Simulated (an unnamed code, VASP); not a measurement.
**One calculation of NbMo7S16, two programs**

INCAR

```
SYSTEM = NbMo7S16
PREC = Accurate ; ENCUT = 500
EDIFF = 1E-6 ; ISMEAR = 0
SIGMA = 0.05 ; LREAL = .False.
LASPH = .True. ; NELM = 200
ALGO = Normal ; ISIF = 2
LWAVE = .False. ; LCHARG = .False.
ISPIN = 2 ; MAGMOM = 0 0 0 0 0 0 0 0 0 0 0 0 0 0 0 0 0 0 0 0 0 0 0 0
LORBIT = 11 ; LMAXMIX = 4
LDAU = .True. ; LDAUTYPE = 2
LDAUL = 2 -1 -1 ; LDAUU = 2 0 0
LDAUJ = 0 0 0 ; LDAUPRINT = 1
GGA = PS ; NBANDS = 126
GGA_COMPAT = .False. ; KPAR = 4
```

KPOINTS

```
regular mesh
0
Gamma
  3 3 2
  0 0 0
```

File POSCAR:

```
NbMo7S16
1.0
    6.3379961000      0.0000000000      0.0000000000
   -3.1689980000      5.4888656000      0.0000000000
    0.0000000000      0.0000000000     12.3240000000
Nb Mo S
1 7 16
Direct
    0.1665692723      0.3326280205      0.2500082342
    0.1677609770      0.8332239980      0.2500088981
    0.6659727757      0.3314379391      0.2500099668
    0.6659752849      0.8332218550      0.2500096546
    0.3337309524      0.1661954332      0.7499741514
    0.3337233724      0.6662631319      0.7499739066
    0.8336550192      0.1661919007      0.7499737799
    0.8337061658      0.6662166111      0.7499735556
    0.1670369235      0.3328823373      0.6243816583
    0.1670811624      0.8329077560      0.6243734562
    0.6670209447      0.3328438743      0.6243725799
    0.6670133932      0.8329004746      0.6243738852
    0.3358608340      0.1633359526      0.1226984533
    0.3358614997      0.6712096578      0.1226995398
    0.8279856875      0.1633359105      0.1227001287
    0.8332363532      0.6659635887      0.1250931722
    0.1670368678      0.3328826900      0.8755662150
    0.1670818047      0.8329081002      0.8755748519
    0.6670212672      0.3328440864      0.8755752199
    0.6670134326      0.8329007965      0.8755730117
    0.3358589637      0.1633356313      0.3773193466
    0.3358598840      0.6712077552      0.3773180970
    0.8279869414      0.1633363611      0.3773186186
    0.8332360175      0.6659631383      0.3749249967
```

Input for the unnamed code:

```yaml
crystal:
  lattice:
    - [6.3379961, 0.0, 0.0]
    - [-3.168998, 5.4888656, 0.0]
    - [0.0, 0.0, 12.324]
  atoms:
    - { symbol: Nb, position: [0.1665692723, 0.3326280205, 0.2500082342], spin: 1.0 }
    - { symbol: Mo, position: [0.167760977, 0.833223998, 0.2500088981] }
    - { symbol: Mo, position: [0.6659727757, 0.3314379391, 0.2500099668] }
    - { symbol: Mo, position: [0.6659752849, 0.833221855, 0.2500096546] }
    - { symbol: Mo, position: [0.3337309524, 0.1661954332, 0.7499741514] }
    - { symbol: Mo, position: [0.3337233724, 0.6662631319, 0.7499739066] }
    - { symbol: Mo, position: [0.8336550192, 0.1661919007, 0.7499737799] }
    - { symbol: Mo, position: [0.8337061658, 0.6662166111, 0.7499735556] }
    - { symbol: S, position: [0.1670369235, 0.3328823373, 0.6243816583] }
    - { symbol: S, position: [0.1670811624, 0.832907756, 0.6243734562] }
    - { symbol: S, position: [0.6670209447, 0.3328438743, 0.6243725799] }
    - { symbol: S, position: [0.6670133932, 0.8329004746, 0.6243738852] }
    - { symbol: S, position: [0.335860834, 0.1633359526, 0.1226984533] }
    - { symbol: S, position: [0.3358614997, 0.6712096578, 0.1226995398] }
    - { symbol: S, position: [0.8279856875, 0.1633359105, 0.1227001287] }
    - { symbol: S, position: [0.8332363532, 0.6659635887, 0.1250931722] }
    - { symbol: S, position: [0.1670368678, 0.33288269, 0.875566215] }
    - { symbol: S, position: [0.1670818047, 0.8329081002, 0.8755748519] }
    - { symbol: S, position: [0.6670212672, 0.3328440864, 0.8755752199] }
    - { symbol: S, position: [0.6670134326, 0.8329007965, 0.8755730117] }
    - { symbol: S, position: [0.3358589637, 0.1633356313, 0.3773193466] }
    - { symbol: S, position: [0.335859884, 0.6712077552, 0.377318097] }
    - { symbol: S, position: [0.8279869414, 0.1633363611, 0.3773186186] }
    - { symbol: S, position: [0.8332360175, 0.6659631383, 0.3749249967] }
basis:
  ecutwfc: 420
  ecutrho_ratio: 4
kpoints:
  mp_grid: { grid: [3, 3, 2] }
hamiltonian:
  xc: pbesol
  hubbard:
    sites:
      - { site: 0, l: d, u_eff: 2.0, starting_ns: [{ spin: up, occupation_matrix: s0up }, { spin: down, occupation_matrix: s0down }] }
    occupation_matrices:
      s0up:
        matrix:
          - [0.97, 0.0, 0.0, 0.0, 0.0]
          - [0.0, 0.02, 0.0, 0.0, 0.0]
          - [0.0, 0.0, 0.02, 0.0, 0.0]
          - [0.0, 0.0, 0.0, 0.02, 0.0]
          - [0.0, 0.0, 0.0, 0.0, 0.02]
      s0down:
        matrix:
          - [0.02, 0.0, 0.0, 0.0, 0.0]
          - [0.0, 0.02, 0.0, 0.0, 0.0]
          - [0.0, 0.0, 0.02, 0.0, 0.0]
          - [0.0, 0.0, 0.0, 0.02, 0.0]
          - [0.0, 0.0, 0.0, 0.0, 0.02]
    ns_hold: { iters: 12 }
scf:
  occupations: { method: gaussian, width: 0.05 }
  lower_state_search: "off"
  max_iter: 150
output:
  forces: true
  stress: true
  eigenvalues: true
  populations: true
  hubbard: { sites: [{ site: 0, l: d }] }
magnetization:
  spin_polarized: true
```

Alike in both runs: task single point; functional PBEsol; k mesh 3 × 3 × 2; occupations gaussian, width 0.05 eV; collinear spin; Hubbard terms Nb d U = 2.0 eV.

```csv
,VASP,unnamed code
version,VASP 6.6.1,unnamed code
potentials or method,"VASP PAW PBE potentials, release 64 (Nb_sv, Mo_sv, S)","scalar-relativistic, plane waves, PAW"
plane-wave cutoff (eV),500,420
valence electrons in the cell,207,207
```

VASP gave:

| Quantity | Value |
| --- | --- |
| gap on the k mesh at the Fermi level (eV) | none |
| pressure (GPa) | -0.1 |
| traceless stress, the component that is largest in VASP (GPa) | 0.13 |
| rms of the force components (eV/Å) | 0.021 |

**Question.** Estimate the unnamed code's values.

**Answer.** gap on the k mesh at the Fermi level (eV): none; pressure (GPa): -0.3; traceless stress, the component that is largest in VASP (GPa): 0.12; rms of the force components (eV/Å): 0.001.

VASP's potentials were made for PBE, not for PBEsol. The programs project onto different local orbitals, so the same U acts differently, and such runs can settle in different states. Atom by atom the forces differ by 0.021 eV/Å (rms over components). A gap of «none» marks a metal or a gap that the smearing closes. The unnamed code's warnings: filled band counts differ across k points, seeded moment not kept, specified occupation not kept.

The k mesh is coarse, so the values compare programs but aren't converged.

Time and hardware:

- unnamed code: 81 s of wall time on 8 threads of an AMD EPYC 7R43 (Zen 3), started by `dft run input.yaml --threads 8 --pin off --max-ram 16384MiB --backend cpu --events-out ev --progress --plain --runs-dir out`.

Each time is that of a single run on a shared host, so it is rough. A time includes anything else that the run computed. The unnamed code was a development build.
